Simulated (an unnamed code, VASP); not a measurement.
**One calculation of BAs, two programs**

```
B As
1.0
     0.00000    2.38965    2.35338
     2.38965    0.00000    2.35338
     2.38965    2.38965    0.00000
B As
1 1
Direct
  0.00000 0.00000 0.00000
  0.25000 0.25000 0.25000
```

Change from the starting cell: strained cell.

Alike in both runs: task relaxation of the atoms; functional LDA; k mesh 8 × 8 × 8; occupations gaussian, width 0.02 eV; no spin polarisation.

```csv
,VASP,unnamed code
version,VASP 6.6.1,unnamed code
potentials or method,"VASP PAW LDA potentials, release 64 (B, As)","scalar-relativistic, plane waves, PAW"
plane-wave cutoff (eV),450,420
valence electrons in the cell,8,18
```

The unnamed code gave:

```
gap on the k mesh at the Fermi level, each at its own relaxed structure (eV) : 0.90
```

Problem. Which values does VASP return?

Solution. gap on the k mesh at the Fermi level, each at its own relaxed structure (eV): 0.89.

The unnamed code warns that its potentials were made for another functional, while VASP's fit it. LDA's correlation is that of Perdew and Zunger in VASP and of Perdew and Wang (1992) in the unnamed code. VASP's potentials hold 8 valence electrons a cell and the unnamed code's 18, so a difference there can come from the potentials and not from the codes. The unnamed code's warnings: stress scf threshold loose.

Noted on VASP's run: the relaxation stopped at its first step, so nothing moved.

Cost of the runs:

- unnamed code: 0.79 s of wall time on 4 threads of an AMD EPYC 7R13 (Zen 3), started by `dft run input.yaml --threads 4 --pin off --max-ram 10240MiB --backend cpu --events-out ev --progress --plain --runs-dir out`.

Each run was timed once on a host shared with other jobs, which can slow it. The unnamed code's time covers its whole relaxation. The unnamed code was a development build.
